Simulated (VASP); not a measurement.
Set up this calculation in VASP 6.6.1, as the native input.

```yaml
Task: relaxation of cell and atoms
Functional: LDA
Potentials_or_basis: VASP PAW LDA potentials, release 64 (Pb_d)
Cutoff: 600 eV
k_mesh: 8 × 8 × 8
Occupations: fermi-dirac, width 0.05 eV
Spin: no spin polarisation
Dipole_correction: no
Further_INCAR_settings: ALGO = Normal; EDIFF = 1e-06; IBRION = 2; EDIFFG = -0.02; NSW = 80; ISIF = 3
```

The structure of Pb lies in POSCAR:

```
Pb
1.0
    0.0000000000      2.4750200000      2.4750200000
    2.4750200000      0.0000000000      2.4750200000
    2.4750200000      2.4750200000      0.0000000000
Pb
1
Direct
    0.0000000000      0.0000000000      0.0000000000
```

One way to write it, as run:

INCAR

```
  ALGO = Normal
  EDIFF = 1E-6
  EDIFFG = -0.02
  ENCUT = 600
  IBRION = 2
  ISIF = 3
  ISMEAR = -1
  LASPH = T
  LCHARG = F
  LREAL = F
  LWAVE = F
  NELM = 100
  NSW = 80
  PREC = Accurate
  SIGMA = 0.05
```

KPOINTS

```
k-points
0
Gamma
  8 8 8
```

Potentials or basis: VASP PAW LDA potentials, release 64 (Pb_d).

Run with:

```bash
$ cat potpaw_LDA.64/Pb_d/POTCAR > POTCAR
$ mpirun -np 1 vasp_std > vasp.out
```

It gave:

```json
{
  "Relaxed volume": "29.28 Å³/atom",
  "Relaxed cell": "a = 3.460 Å, b = 3.460 Å, c = 3.460 Å, α = 60.00°, β = 60.00°, γ = 60.00°",
  "Space group after relaxing (to 0.1 Å)": "Fm-3m (No. 225)",
  "Energy gained by relaxing": "5.8 meV/atom",
  "Ionic steps": "3",
  "Pressure after relaxing": "0.0 GPa",
  "Band gap on the k mesh": "zero (bands 7 and 8 overlap by 9.07 eV)"
}
```

Caveat: spin-orbit coupling is left out, which moves the levels of the heavy elements.

Run time: 35 s on 1 thread of Oxide Virtual Turin-like Processor, with other jobs on the host, peak memory 0.12 GiB.
